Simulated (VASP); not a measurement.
# VBi3 (I4/mmm) in VASP: single point with PBE

Aim: the single point of VBi3 with PBE.

Everything below comes from runs of VASP 6.6.1. Logs are shortened: lines on timing, memory, paths and dates and some standing lists are left out, and cuts for length are marked.

### 1 The cell of the first run

The structure is tetragonal, space group I4/mmm (No. 139). The conventional cell has a = 5.358 Å, b = 5.358 Å, c = 8.843 Å, α = 90.00°, β = 90.00°, γ = 90.00°. V (site symmetry 4/mmm) has 14 Bi at 3.47 to 4.42 Å within 4.6 Å. Within 4.6 Å of Bi (site symmetry -4m2) lie 4 V at 3.47 Å and 10 Bi at 3.47 to 4.42 Å. Within 4.6 Å of Bi (site symmetry 4/mmm) lie 8 Bi at 3.47 Å and 6 V at 3.79 to 4.42 Å.

### 2 Single point, PBE, collinear spin, ferromagnetic start (Zn replaced by V, lengths x 1.033, strained)

Input file INCAR:

```
SYSTEM = VBi3
PREC     = Accurate       ! precision mode
ENCUT    = 520            ! plane-wave cutoff, eV
EDIFF    = 1E-6           ! SCF threshold, eV
ISMEAR   = 0              ! smearing method
SIGMA    = 0.1            ! smearing width, eV
LREAL    = .FALSE.        ! projectors in reciprocal space
LASPH    = .TRUE.         ! aspherical terms in the spheres
NELM     = 150            ! most SCF steps
ALGO     = Normal         ! electronic algorithm
ISIF     = 2              ! what is computed and relaxed
LWAVE    = .FALSE.        ! write WAVECAR
LCHARG   = .FALSE.        ! write CHGCAR
ISPIN    = 2              ! spin polarisation
MAGMOM   = 2 0 0 0        ! initial moments
LORBIT   = 11             ! projections on sites
LMAXMIX  = 4              ! l up to which the mixer works
GGA      = PE             ! functional
NBANDS   = 41             ! bands
```

Input file KPOINTS:

```
Automatic mesh
0
G
  6 6 6
  0 0 0
```

Input file POSCAR:

```
VBi3
1.0
   -2.6789151476      2.6789151476      4.4213660311
    2.6789151476     -2.6789151476      4.4213660311
    2.6789151476      2.6789151476     -4.4213660311
V Bi
1 3
Direct
    0.0000000000      0.0000000000      0.0000000000
    0.7500000000      0.2500000000      0.5000000000
    0.2500000000      0.7500000000      0.5000000000
    0.5000000000      0.5000000000      0.0000000000
```

Potentials or basis: VASP PAW PBE potentials, release 64 (V_sv, Bi_d).

Run with:

```bash
> cat potpaw_PBE.64/V_sv/POTCAR potpaw_PBE.64/Bi_d/POTCAR > POTCAR
> mpirun -np 1 vasp_std > vasp.out
```

OUTCAR:

```text
SYSTEM = VBi3
   PREC = Accurate
   ENCUT = 520
   EDIFF = 1E-6
   ISMEAR = 0
   LREAL = .FALSE.
   LASPH = .TRUE.
   NELM = 150
   ISIF = 2
   ISPIN = 2
   LORBIT = 11
   GGA = PE

 ion  position               nearest neighbor table
   1  0.000  0.000  0.000-
   2  0.750  0.250  0.500-   4 3.47   4 3.47   4 3.47   4 3.47   3 3.79   3 3.79   3 3.79   3 3.79

   3  0.250  0.750  0.500-   4 3.47   4 3.47   4 3.47   4 3.47   2 3.79   2 3.79   2 3.79   2 3.79

   4  0.500  0.500  0.000-   3 3.47   2 3.47   2 3.47   3 3.47   2 3.47   3 3.47   3 3.47   2 3.47

  LATTYP: Found a body centered tetragonal cell.
 ALAT       =     5.3578302952
 C/A-ratio  =     1.6504315320

  Lattice vectors:

 A1 = (  -2.6789151476,   2.6789151476,   4.4213660311)
 A2 = (   2.6789151476,  -2.6789151476,   4.4213660311)
 A3 = (   2.6789151476,   2.6789151476,  -4.4213660311)

Analysis of symmetry for initial positions (statically):
=====================================================================
 Subroutine PRICEL returns:
 Original cell was already a primitive cell.

 Routine SETGRP: Setting up the symmetry group for a
 body centered tetragonal supercell.

 Subroutine GETGRP returns: Found 16 space group operations
 (whereof 16 operations were pure point group operations)
 out of a pool of 16 trial point group operations.

The static configuration has the point symmetry D_4h.

Analysis of symmetry for dynamics (positions and initial velocities):
=====================================================================
 Subroutine PRICEL returns:
 Original cell was already a primitive cell.

 Routine SETGRP: Setting up the symmetry group for a
 body centered tetragonal supercell.

 Subroutine GETGRP returns: Found 16 space group operations
 (whereof 16 operations were pure point group operations)
 out of a pool of 16 trial point group operations.

The dynamic configuration has the point symmetry D_4h.

Analysis of structural, dynamic, and magnetic symmetry:
=====================================================================
 Subroutine PRICEL returns:
 Original cell was already a primitive cell.

 Routine SETGRP: Setting up the symmetry group for a
 body centered tetragonal supercell.

 Subroutine GETGRP returns: Found 16 space group operations
 (whereof 16 operations were pure point group operations)
 out of a pool of 16 trial point group operations.

The overall configuration has the point symmetry D_4h.

 Subroutine INISYM returns: Found 16 space group operations
 (whereof 16 operations are pure point group operations),
 and found     1 'primitive' translations

----------------------------------------------------------------------------------------

                                     Primitive cell

  volume of cell :     126.9213

  direct lattice vectors                    reciprocal lattice vectors
    -2.678915148  2.678915148  4.421366031     0.000000000  0.186642716  0.113087222
     2.678915148 -2.678915148  4.421366031     0.186642716  0.000000000  0.113087222
     2.678915148  2.678915148 -4.421366031     0.186642716  0.186642716  0.000000000

  length of vectors
     5.822512372  5.822512372  5.822512372     0.218229749  0.218229749  0.263952661

  position of ions in fractional coordinates (direct lattice)
     0.000000000  0.000000000  0.000000000
     0.750000000  0.250000000  0.500000000
     0.250000000  0.750000000  0.500000000
     0.500000000  0.500000000  0.000000000

  ion indices of the primitive-cell ions
   primitive index   ion index
                 1           1
                 2           2
                 3           3
                 4           4

----------------------------------------------------------------------------------------

 KPOINTS: Automatic mesh

Automatic generation of k-mesh.
 Grid dimensions read from file:
 generate k-points for:    6    6    6

 Generating k-lattice:

  Cartesian coordinates                     Fractional coordinates (reciprocal lattice)
     0.000000000  0.031107119  0.018847870     0.166666667  0.000000000  0.000000000
     0.031107119  0.000000000  0.018847870     0.000000000  0.166666667  0.000000000
     0.031107119  0.031107119  0.000000000     0.000000000  0.000000000  0.166666667

  Length of vectors
     0.036371625  0.036371625  0.043992110

  Shift w.r.t. Gamma in fractional coordinates (k-lattice)
     0.000000000  0.000000000  0.000000000

 Subroutine IBZKPT returns following result:
 ===========================================

 Found     30 irreducible k-points:

 Following reciprocal coordinates:
            Coordinates               Weight
  0.000000  0.000000  0.000000      1.000000
  0.166667  0.000000  0.000000      8.000000
  0.333333  0.000000  0.000000      8.000000
  0.500000  0.000000  0.000000      4.000000
  0.166667  0.166667  0.000000      8.000000
  0.333333  0.166667  0.000000     16.000000
[... 16 lines left out ...]
 -0.333333 -0.333333  0.166667      8.000000
 -0.166667 -0.333333  0.166667      8.000000
 [... further k-points ...]
   k-points           NKPTS =     30   k-points in BZ     NKDIM =     30   number of bands    NBANDS=     41
   number of dos      NEDOS =    301   number of ions     NIONS =      4
   total plane-waves  NPLWV = 110592
   dimension x,y,z NGX =    48 NGY =   48 NGZ =   48
   dimension x,y,z NGXF=    96 NGYF=   96 NGZF=   96
   ions per type =               1   3
   NGX,Y,Z   is equivalent  to a cutoff of  13.71, 13.71, 13.71 a.u.
   NGXF,Y,Z  is equivalent  to a cutoff of  27.41, 27.41, 27.41 a.u.
 SYSTEM =  VBi3
   PREC   = accura    normal or accurate (medium, high low for compatibility)
   ISTART =      0    job   : 0-new  1-cont  2-samecut
   ICHARG =      2    charge: 1-file 2-atom 10-const
   ISPIN  =      2    spin polarized calculation?
   LNONCOLLINEAR =      F non collinear calculations
   LSORBIT =      F    spin-orbit coupling
   LASPH  =      T    aspherical Exc in radial PAW
   ENCUT  =  520.0 eV  38.22 Ry    6.18 a.u.  10.83 10.83 10.83*2*pi/ulx,y,z
   NELM   =    150;   NELMIN=  2; NELMDL= -5     # of ELM steps
   EDIFF  = 0.1E-05   stopping-criterion for ELM
   LREAL  =      F    real-space projection
   EDIFFG = 0.1E-04   stopping-criterion for IOM
   NSW    =      0    number of steps for IOM
   IBRION =     -1    ionic relax: 0-MD 1-quasi-New 2-CG
   NFREE  =      0    steps in history (QN), initial steepest desc. (CG)
   ISIF   =      2    stress and relaxation
   ISYM   =      2    0-nonsym 1-usesym 2-fastsym
   POTIM  = 0.5000    time-step for ionic-motion
   TEBEG  =    0.0;   TEEND  =   0.0 temperature during run
   PSTRESS=    0.0 pullay stress
   NELECT =      58.0000    total number of electrons
   NUPDOWN=      -1.0000    fix difference up-down
   EMIN   =  10.00;   EMAX   =-10.00  energy-range for DOS
   EFERMI =   0.00;   METHOD = LEGACY
   ISMEAR =     0;   SIGMA  =   0.10  broadening in eV -4-tet -1-fermi 0-gaus
   EFERMI_NEDOS =   21; number of points for ismear=-14 and -15
   IALGO  =     38    algorithm
   IMIX   =      4    mixing-type and parameters
     AMIX     =   0.40;   BMIX     =  1.00
     AMIX_MAG =   1.60;   BMIX_MAG =  1.00
  volume/ion in A,a.u.               =      31.73       214.13
  Fermi-wavevector in a.u.,A,eV,Ry     =   1.260974  2.382895 21.634008  1.590055
  Thomas-Fermi vector in A             =   2.394456
   LORBIT       =     11    0 simple, 1 ext, 2 COOP (PROOUT), +10 PAW based schemes
   GGA     = PE    functional components
   LHFCALC =     F    Hartree Fock is set to
   AEXX    =    0.0000 exact exchange contribution
   IVDW    =     0    specifies the selected vdW correction
   LEPSILON=     F    determine dielectric tensor
   LRPA    =     F    only Hartree local field effects (RPA)
 spin polarized calculation
 Gauss-broadening in eV      SIGMA  =   0.10
  energy-cutoff  :      520.00
  volume of cell :      126.92
 maximum number of plane-waves:      3444
 NGX is ok and might be reduce to    48

 number of electron      57.9999990 magnetization       3.4582801

 Free energy of the ion-electron system (eV)
  ---------------------------------------------------
  ext. energy  EPLUGINS =         0.00000000
  ---------------------------------------------------
  free energy    TOTEN  =       -18.57136189 eV

  energy without entropy =      -18.55737152  energy(sigma->0) =      -18.56436671

 E-fermi :   6.4305     XC(G=0):  -9.8202

 val. band max:        6.4279690394   @ k =   0.5000   0.0000   0.0000
 cond. band min:       6.4415435204   @ k =   0.3333   0.3333   0.0000
 fundamental gap:      0.0135744809
 Fermi energy:         6.4305019206

 spin component 1

 k-point     1 :       0.0000    0.0000    0.0000
  band No.  band energies     occupation
      1     -58.4624      1.00000
      2     -32.3634      1.00000
      3     -32.3634      1.00000
      4     -32.3202      1.00000
      5     -16.6609      1.00000
      6     -16.6609      1.00000
[... 1045 lines left out ...]
     40      12.4424      0.00000
     41      12.9123      0.00000

 [... further k-points ...]

 spin component 2

 k-point     1 :       0.0000    0.0000    0.0000
  band No.  band energies     occupation
      1     -55.6293      1.00000
      2     -29.5608      1.00000
      3     -29.5608      1.00000
      4     -29.4818      1.00000
      5     -16.6540      1.00000
      6     -16.6540      1.00000
[... 1045 lines left out ...]
     40      12.8738      0.00000
     41      13.1558      0.00000

 [... further k-points ...]
[... 5 lines left out ...]
  --------------------------------------------------------------------------------------
  -------------------------------------------------------------------------------------
  Total       -4.6808034     -4.6808034     -3.5621011      0.0000000      0.0000000     -0.0000000
  in kB      -59.0876346    -59.0876346    -44.9658124      0.0000000      0.0000000     -0.0000000
  external PRESSURE =     -54.3803605 kB  Pullay stress =       0.0000000 kB

 VOLUME and BASIS-vectors are now :
 -----------------------------------------------------------------------------
  energy-cutoff  :      520.00
  volume of cell :      126.92
      direct lattice vectors                 reciprocal lattice vectors
    -2.678915148  2.678915148  4.421366031     0.000000000  0.186642716  0.113087222
     2.678915148 -2.678915148  4.421366031     0.186642716  0.000000000  0.113087222
     2.678915148  2.678915148 -4.421366031     0.186642716  0.186642716  0.000000000

 POSITION                                       TOTAL-FORCE (eV/Angst)
 -----------------------------------------------------------------------------------
      0.00000      0.00000      0.00000        -0.000000     -0.000000      0.000000
     -0.00000      2.67892      2.21068        -0.000000      0.000000     -0.000000
      2.67892     -0.00000      2.21068         0.000000      0.000000     -0.000000
      0.00000      0.00000      4.42137        -0.000000     -0.000000      0.000000
 -----------------------------------------------------------------------------------
    total drift:                                0.000000     -0.000000      0.000000

  FREE ENERGIE OF THE ION-ELECTRON SYSTEM (eV)
  ---------------------------------------------------
  free  energy   TOTEN  =       -18.5713618936 eV

  energy  without entropy=      -18.5573715244  energy(sigma->0) =      -18.56436671

 total charge

# of ion       s       p       d       tot
------------------------------------------
    1        2.160   6.023   3.058  11.240
    2        1.547   1.264   9.909  12.720
    3        1.547   1.264   9.909  12.720
    4        1.572   1.192   9.919  12.683
--------------------------------------------------
tot          6.825   9.744  32.794  49.363

 magnetization (x)

# of ion       s       p       d       tot
------------------------------------------
    1        0.053   0.023   2.821   2.898
    2        0.007  -0.083   0.007  -0.069
    3        0.007  -0.083   0.007  -0.069
    4       -0.002   0.039  -0.000   0.037
--------------------------------------------------
tot          0.065  -0.104   2.836   2.797
```

Wall time 4.5 min (1 thread of Intel Xeon 6975P-C (Granite Rapids), shared host); peak memory 0.53 GiB.

Results:

```
Free energy                                           : -18.5714 eV
Pressure                                              : -5.4 GPa
Net moment                                            : 3.46 μB per cell
Site moments                                          : V +2.90; Bi -0.07, +0.04 (each value once) μB
Valence electrons inside the program's atomic spheres : V 11.24; Bi 12.72, 12.68 (each value once)
```

Levels at points of the mesh, in eV from the Fermi level:
Spin up:
| k point | band 29 | band 30 | band 31 | band 32 | band 33 | band 34 |
| --- | --- | --- | --- | --- | --- | --- |
| (0.00, 0.00, 0.00) | -0.65 | -0.52 | 0.25 | 0.62 | 0.62 | 0.64 |
| (0.50, 0.00, 0.00) | -0.60 | -0.33 | -0.23 | 0.00 | 0.32 | 1.71 |
| (0.50, 0.50, 0.00) | -0.52 | -0.37 | -0.10 | 1.37 | 1.39 | 2.25 |
| (0.50, 0.50, 0.50) | -0.47 | -0.36 | 0.17 | 1.18 | 1.91 | 1.91 |
Spin down:
| k point | band 23 | band 24 | band 25 | band 26 | band 27 | band 28 | band 29 | band 30 | band 31 | band 32 |
| --- | --- | --- | --- | --- | --- | --- | --- | --- | --- | --- |
| (0.00, 0.00, 0.00) | -2.61 | -2.49 | -2.49 | -1.76 | -1.57 | -1.57 | 0.63 | 1.31 | 1.31 | 1.51 |
| (0.50, 0.00, 0.00) | -3.43 | -2.74 | -2.71 | -1.55 | -1.27 | -0.18 | 0.66 | 1.40 | 1.44 | 2.38 |
| (0.50, 0.50, 0.00) | -4.34 | -4.01 | -3.21 | -0.41 | -0.41 | 1.32 | 1.61 | 1.84 | 2.10 | 2.28 |
| (0.50, 0.50, 0.50) | -3.83 | -3.83 | -2.57 | 0.25 | 0.86 | 0.86 | 1.06 | 1.92 | 1.92 | 1.93 |

Caveat: the cell differs from its parent crystal (Zn replaced by V, lengths x 1.033, strained); the cell stands under tension; spin-orbit coupling is left out, which moves the levels of the heavy elements.
